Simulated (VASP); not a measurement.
# C (R-3m) in VASP: a series of runs

C is run at these levels: LDA; tasks: single point.

All numbers are computed with VASP 6.6.1; they aren't measurements. Logs are shortened: lines on timing, memory, paths and dates and some standing lists are left out, and cuts for length are marked.

## Step 1: The cell of the first run

The structure is trigonal, space group R-3m (No. 166). Conventional cell: a = 2.460 Å, b = 2.460 Å, c = 6.131 Å, α = 90.00°, β = 90.00°, γ = 120.00°. Within 2.0 Å of C (site symmetry 3m) lie 4 C at 1.51 to 1.53 Å.

## Step 2: Single point, LDA (strained cell)

File INCAR:

```
PREC = Accurate
ENCUT = 1300
EDIFF = 1E-6
ISMEAR = 0
SIGMA = 0.02
LREAL = F
LASPH = T
NELM = 120
ALGO = Normal
ISIF = 2
LWAVE = F
LCHARG = F
GGA = CA
NBANDS = 11
GGA_COMPAT = F
```

File KPOINTS:

```
Automatic mesh
0
Gamma
  9 9 9
```

File POSCAR:

```
C
1.0
    0.0203326477      1.7595938803      1.7595938803
    1.7595938803      0.0203326477      1.7595938803
    1.7595938803      1.7595938803      0.0203326477
C
2
Direct
    0.0002018756      0.0002018756      0.0002018756
    0.2497981244      0.2497981244      0.2497981244
```

Potentials or basis: VASP PAW LDA potentials, release 64 (C_h).

On the command line:

```sh
> cat potpaw_LDA.64/C_h/POTCAR > POTCAR
> mpirun -np 1 vasp_std > vasp.out
```

OUTCAR:

```text
PREC = Accurate
   ENCUT = 1300
   EDIFF = 1E-6
   ISMEAR = 0
   LREAL = F
   LASPH = T
   NELM = 120
   ISIF = 2
   GGA = CA

 ion  position               nearest neighbor table
   1  0.000  0.000  0.000-   2 1.51   2 1.51   2 1.51
   2  0.250  0.250  0.250-   1 1.51   1 1.51   1 1.51

  LATTYP: Found a trigonal (rhomboedric) cell.
 ALAT       =     2.4885245958
 COS(alpha) =     0.5115211567

  Lattice vectors:

 A1 = (   0.0203326477,   1.7595938803,   1.7595938803)
 A2 = (   1.7595938803,   0.0203326477,   1.7595938803)
 A3 = (   1.7595938803,   1.7595938803,   0.0203326477)

Analysis of symmetry for initial positions (statically):
=====================================================================
 Subroutine PRICEL returns:
 Original cell was already a primitive cell.

 Routine SETGRP: Setting up the symmetry group for a
 trigonal (rhombohedral) supercell.

 Subroutine GETGRP returns: Found 12 space group operations
 (whereof  6 operations were pure point group operations)
 out of a pool of 12 trial point group operations.

The static configuration has the point symmetry C_3v.
 The point group associated with its full space group is D_3d.

Analysis of symmetry for dynamics (positions and initial velocities):
=====================================================================
 Subroutine PRICEL returns:
 Original cell was already a primitive cell.

 Routine SETGRP: Setting up the symmetry group for a
 trigonal (rhombohedral) supercell.

 Subroutine GETGRP returns: Found 12 space group operations
 (whereof  6 operations were pure point group operations)
 out of a pool of 12 trial point group operations.

The dynamic configuration has the point symmetry C_3v.
 The point group associated with its full space group is D_3d.

 Subroutine INISYM returns: Found 12 space group operations
 (whereof  6 operations are pure point group operations),
 and found     1 'primitive' translations

----------------------------------------------------------------------------------------

                                     Primitive cell

  volume of cell :      10.7072

  direct lattice vectors                    reciprocal lattice vectors
     0.020332648  1.759593880  1.759593880    -0.289129788  0.285826970  0.285826970
     1.759593880  0.020332648  1.759593880     0.285826970 -0.289129788  0.285826970
     1.759593880  1.759593880  0.020332648     0.285826970  0.285826970 -0.289129788

  length of vectors
     2.488524596  2.488524596  2.488524596     0.496981034  0.496981034  0.496981034

  position of ions in fractional coordinates (direct lattice)
     0.000201876  0.000201876  0.000201876
     0.249798124  0.249798124  0.249798124

  ion indices of the primitive-cell ions
   primitive index   ion index
                 1           1
                 2           2

----------------------------------------------------------------------------------------

 KPOINTS: Automatic mesh

Automatic generation of k-mesh.
 Grid dimensions read from file:
 generate k-points for:    9    9    9

 Generating k-lattice:

  Cartesian coordinates                     Fractional coordinates (reciprocal lattice)
    -0.032125532  0.031758552  0.031758552     0.111111111  0.000000000  0.000000000
     0.031758552 -0.032125532  0.031758552     0.000000000  0.111111111  0.000000000
     0.031758552  0.031758552 -0.032125532     0.000000000  0.000000000  0.111111111

  Length of vectors
     0.055220115  0.055220115  0.055220115

  Shift w.r.t. Gamma in fractional coordinates (k-lattice)
     0.000000000  0.000000000  0.000000000

 Subroutine IBZKPT returns following result:
 ===========================================

 Found     85 irreducible k-points:

 Following reciprocal coordinates:
            Coordinates               Weight
  0.000000  0.000000  0.000000      1.000000
  0.111111 -0.000000 -0.000000      6.000000
  0.222222  0.000000 -0.000000      6.000000
  0.333333  0.000000  0.000000      6.000000
  0.444444  0.000000 -0.000000      6.000000
  0.111111  0.111111 -0.000000      6.000000
[... 16 lines left out ...]
 -0.333333  0.333333  0.000000      6.000000
  0.444444  0.444444 -0.000000      6.000000
 [... further k-points ...]
   k-points           NKPTS =     85   k-points in BZ     NKDIM =     85   number of bands    NBANDS=     11
   number of dos      NEDOS =    301   number of ions     NIONS =      2
   total plane-waves  NPLWV =  27000
   dimension x,y,z NGX =    30 NGY =   30 NGZ =   30
   dimension x,y,z NGXF=    60 NGYF=   60 NGZF=   60
   ions per type =               2
   NGX,Y,Z   is equivalent  to a cutoff of  20.04, 20.04, 20.04 a.u.
   NGXF,Y,Z  is equivalent  to a cutoff of  40.08, 40.08, 40.08 a.u.
 SYSTEM =  unknown system
   PREC   = accura    normal or accurate (medium, high low for compatibility)
   ISTART =      0    job   : 0-new  1-cont  2-samecut
   ICHARG =      2    charge: 1-file 2-atom 10-const
   ISPIN  =      1    spin polarized calculation?
   LNONCOLLINEAR =      F non collinear calculations
   LSORBIT =      F    spin-orbit coupling
   LASPH  =      T    aspherical Exc in radial PAW
   ENCUT  = 1300.0 eV  95.55 Ry    9.77 a.u.   7.32  7.32  7.32*2*pi/ulx,y,z
   NELM   =    120;   NELMIN=  2; NELMDL= -5     # of ELM steps
   EDIFF  = 0.1E-05   stopping-criterion for ELM
   LREAL  =      F    real-space projection
   EDIFFG = 0.1E-04   stopping-criterion for IOM
   NSW    =      0    number of steps for IOM
   IBRION =     -1    ionic relax: 0-MD 1-quasi-New 2-CG
   NFREE  =      0    steps in history (QN), initial steepest desc. (CG)
   ISIF   =      2    stress and relaxation
   ISYM   =      2    0-nonsym 1-usesym 2-fastsym
   POTIM  = 0.5000    time-step for ionic-motion
   TEBEG  =    0.0;   TEEND  =   0.0 temperature during run
   PSTRESS=    0.0 pullay stress
   NELECT =       8.0000    total number of electrons
   NUPDOWN=      -1.0000    fix difference up-down
   EMIN   =  10.00;   EMAX   =-10.00  energy-range for DOS
   EFERMI =   0.00;   METHOD = LEGACY
   ISMEAR =     0;   SIGMA  =   0.02  broadening in eV -4-tet -1-fermi 0-gaus
   EFERMI_NEDOS =   21; number of points for ismear=-14 and -15
   IALGO  =     38    algorithm
   IMIX   =      4    mixing-type and parameters
     AMIX     =   0.40;   BMIX     =  1.00
     AMIX_MAG =   1.60;   BMIX_MAG =  1.00
  volume/ion in A,a.u.               =       5.35        36.13
  Fermi-wavevector in a.u.,A,eV,Ry     =   1.485526  2.807236 30.025151  2.206786
  Thomas-Fermi vector in A             =   2.598926
   LORBIT       =      0    0 simple, 1 ext, 2 COOP (PROOUT), +10 PAW based schemes
   GGA     = CA    functional components
   LHFCALC =     F    Hartree Fock is set to
   AEXX    =    0.0000 exact exchange contribution
   IVDW    =     0    specifies the selected vdW correction
   LEPSILON=     F    determine dielectric tensor
   LRPA    =     F    only Hartree local field effects (RPA)
 non-spin polarized calculation
 Gauss-broadening in eV      SIGMA  =   0.02
  energy-cutoff  :     1300.00
  volume of cell :       10.71
 maximum number of plane-waves:      1159
 NGX is ok and might be reduce to    30

 number of electron       8.0000000 magnetization

 Free energy of the ion-electron system (eV)
  ---------------------------------------------------
  ext. energy  EPLUGINS =         0.00000000
  ---------------------------------------------------
  free energy    TOTEN  =       -20.24351180 eV

  energy without entropy =      -20.24351180  energy(sigma->0) =      -20.24351180

 E-fermi :  12.0200     XC(G=0): -13.9385

 val. band max:       11.8279524249   @ k =   0.0000   0.0000   0.0000
 cond. band min:      16.0577616546   @ k =   0.3333   0.3333  -0.0000
 fundamental gap:      4.2298092297
 Fermi energy:        12.0199545020

 k-point     1 :       0.0000    0.0000    0.0000
  band No.  band energies     occupation
      1     -10.3087      2.00000
      2      11.7322      2.00000
      3      11.8280      2.00000
      4      11.8280      2.00000
      5      17.1563      0.00000
      6      17.6700      0.00000
      7      17.6700      0.00000
      8      26.7119      0.00000
      9      31.5871      0.00000
     10      39.0772      0.00000
     11      39.0772      0.00000

 k-point     2 :       0.1111   -0.0000   -0.0000
  band No.  band energies     occupation
      1      -9.9512      2.00000
      2       9.7880      2.00000
      3      11.1605      2.00000
      4      11.2453      2.00000
      5      17.9598      0.00000
      6      18.4195      0.00000
      7      18.7828      0.00000
      8      26.8626      0.00000
      9      32.1128      0.00000
     10      35.8473      0.00000
     11      36.1069      0.00000

 k-point     3 :       0.2222    0.0000   -0.0000
  band No.  band energies     occupation
      1      -8.8855      2.00000
      2       6.0381      2.00000
      3      10.1241      2.00000
      4      10.1850      2.00000
      5      19.2943      0.00000
      6      19.7070      0.00000
      7      20.2142      0.00000
      8      27.2374      0.00000
      9      32.8506      0.00000
     10      34.3539      0.00000
     11      34.7570      0.00000

 k-point     4 :       0.3333    0.0000    0.0000
  band No.  band energies     occupation
      1      -7.1387      2.00000
      2       2.1606      2.00000
      3       9.2919      2.00000
      4       9.3189      2.00000
      5      20.0443      0.00000
      6      20.4157      0.00000
      7      21.0803      0.00000
      8      27.5799      0.00000
      9      33.2439      0.00000
     10      35.2176      0.00000
     11      35.7760      0.00000

 k-point     5 :       0.4444    0.0000   -0.0000
  band No.  band energies     occupation
      1      -4.8451      2.00000
      2      -1.2710      2.00000
      3       8.8548      2.00000
      4       8.8594      2.00000
      5      20.1907      0.00000
      6      20.5423      0.00000
      7      21.4672      0.00000
      8      27.6895      0.00000
      9      33.9569      0.00000
     10      37.1146      0.00000
     11      37.5081      0.00000
[... 211 lines left out ...]
 k-point    21 :       0.4444    0.3333   -0.0000
  band No.  band energies     occupation
      1      -4.4529      2.00000
      2       2.5307      2.00000
      3       4.8215      2.00000
      4       5.6834      2.00000
      5      16.6537      0.00000
      6      19.4904      0.00000
      7      27.2001      0.00000
      8      27.5529      0.00000
      9      34.7197      0.00000
     10      35.4607      0.00000
     11      43.3202      0.00000

 k-point    22 :      -0.4444    0.3333    0.0000
  band No.  band energies     occupation
      1      -2.3041      2.00000
      2       0.4714      2.00000
      3       2.7689      2.00000
      4       5.9299      2.00000
      5      17.2448      0.00000
      6      22.2968      0.00000
      7      26.7069      0.00000
      8      27.8449      0.00000
      9      32.1638      0.00000
     10      36.5501      0.00000
     11      39.3752      0.00000

 k-point    23 :      -0.3333    0.3333    0.0000
  band No.  band energies     occupation
      1      -2.3760      2.00000
      2       0.5910      2.00000
      3       1.8808      2.00000
      4       6.7599      2.00000
      5      18.0709      0.00000
      6      25.0923      0.00000
      7      26.2440      0.00000
      8      27.5904      0.00000
      9      29.0123      0.00000
     10      35.8219      0.00000
     11      37.3864      0.00000

 k-point    24 :       0.4444    0.4444   -0.0000
  band No.  band energies     occupation
      1      -3.0273      2.00000
      2       0.6754      2.00000
      3       5.1393      2.00000
      4       5.3977      2.00000
      5      16.1781      0.00000
      6      17.3698      0.00000
      7      28.8922      0.00000
      8      28.9064      0.00000
      9      35.4454      0.00000
     10      36.0082      0.00000
     11      45.3578      0.00000

 [... further k-points ...]

------------------------ aborting loop because EDIFF is reached ----------------------------------------

  FORCE on cell =-STRESS in cart. coord.  units (eV):
  Direction    XX          YY          ZZ          XY          YZ          ZX
  --------------------------------------------------------------------------------------
  -------------------------------------------------------------------------------------
  Total        1.0022116      1.0022116      1.0022116     -0.4873002     -0.4873002     -0.4873002
  in kB      149.9670896    149.9670896    149.9670896    -72.9177315    -72.9177315    -72.9177315
  external PRESSURE =     149.9670896 kB  Pullay stress =       0.0000000 kB

 VOLUME and BASIS-vectors are now :
 -----------------------------------------------------------------------------
  energy-cutoff  :     1300.00
  volume of cell :       10.71
      direct lattice vectors                 reciprocal lattice vectors
     0.020332648  1.759593880  1.759593880    -0.289129788  0.285826970  0.285826970
     1.759593880  0.020332648  1.759593880     0.285826970 -0.289129788  0.285826970
     1.759593880  1.759593880  0.020332648     0.285826970  0.285826970 -0.289129788

 POSITION                                       TOTAL-FORCE (eV/Angst)
 -----------------------------------------------------------------------------------
      0.00071      0.00071      0.00071         0.001416      0.001416      0.001416
      0.88417      0.88417      0.88417        -0.001416     -0.001416     -0.001416
 -----------------------------------------------------------------------------------
    total drift:                               -0.000000     -0.000000     -0.000000

  FREE ENERGIE OF THE ION-ELECTRON SYSTEM (eV)
  ---------------------------------------------------
  free  energy   TOTEN  =       -20.2435118025 eV

  energy  without entropy=      -20.2435118025  energy(sigma->0) =      -20.24351180
```

It took 20 s on 1 thread of Intel Xeon Platinum 8488C (Sapphire Rapids), shared host; peak memory 0.15 GiB.

What came out:

```yaml
Free_energy: -20.2435 eV
Pressure: 15.0 GPa
Band_gap_on_the_k_mesh: 4.23 eV (least direct gap 5.33 eV)
```

Forces on the atoms (eV/Å):
```
C    0.001  0.001  0.001
C   -0.001 -0.001 -0.001
```

Stress tensor (GPa, compression positive):
```
15.00 -7.29 -7.29
-7.29 15.00 -7.29
-7.29 -7.29 15.00
```

Levels at points of the mesh, in eV from the valence-band top:
| k point | band 2 | band 3 | band 4 | band 5 | band 6 | band 7 |
| --- | --- | --- | --- | --- | --- | --- |
| (0.00, 0.00, 0.00) | -0.10 | 0.00 | 0.00 | 5.33 | 5.84 | 5.84 |

Caveat: the cell differs from its parent crystal (strained cell); the cell stands under pressure. A k mesh can miss the band edges.

## Step 3: Single point, LDA (strained cell)

File INCAR:

```
PREC     = Accurate       # precision mode
ENCUT    = 1300           # plane-wave cutoff, eV
EDIFF    = 1E-6           # SCF threshold, eV
ISMEAR   = 0              # smearing method
SIGMA    = 0.02           # smearing width, eV
LREAL    = False          # projectors in reciprocal space
LASPH    = True           # aspherical terms in the spheres
NELM     = 120            # most SCF steps
ALGO     = Normal         # electronic algorithm
ISIF     = 2              # what is computed and relaxed
LWAVE    = False          # write WAVECAR
LCHARG   = False          # write CHGCAR
NBANDS   = 11             # bands
GGA_COMPAT= False
```

File KPOINTS:

```
regular mesh
0
Gamma
  9 9 9
```

File POSCAR:

```
C
1.0
    0.0197753274      1.7590365601      1.7590365601
    1.7590365601      0.0197753274      1.7590365601
    1.7590365601      1.7590365601      0.0197753274
C
2
Direct
    0.0002018756      0.0002018756      0.0002018756
    0.2497981244      0.2497981244      0.2497981244
```

Potentials or basis: VASP PAW LDA potentials, release 64 (C_h).

On the command line:

```sh
> cat potpaw_LDA.64/C_h/POTCAR > POTCAR
> mpirun -np 1 vasp_std > vasp.out
```

It took 12 s on 1 thread of Intel Xeon 6975P-C (Granite Rapids), shared host; peak memory 0.15 GiB.

Results (log left out):

- Free energy: -20.2435 eV
- Pressure: 15.2 GPa
- Band gap on the k mesh: 4.23 eV (least direct gap 5.34 eV)

Stress tensor (GPa, compression positive):
```
15.23 -7.10 -7.10
-7.10 15.23 -7.10
-7.10 -7.10 15.23
```

Levels at points of the mesh, in eV from the valence-band top:
```csv
k point,band 1,band 2,band 3,band 4,band 5,band 6,band 7,band 8,band 9
"(0.00, 0.00, 0.00)",-22.14,-0.09,0.00,0.00,5.34,5.84,5.84,14.89,19.77
```

Caveat: the cell differs from its parent crystal (strained cell); the cell stands under pressure. A k mesh can miss the band edges.
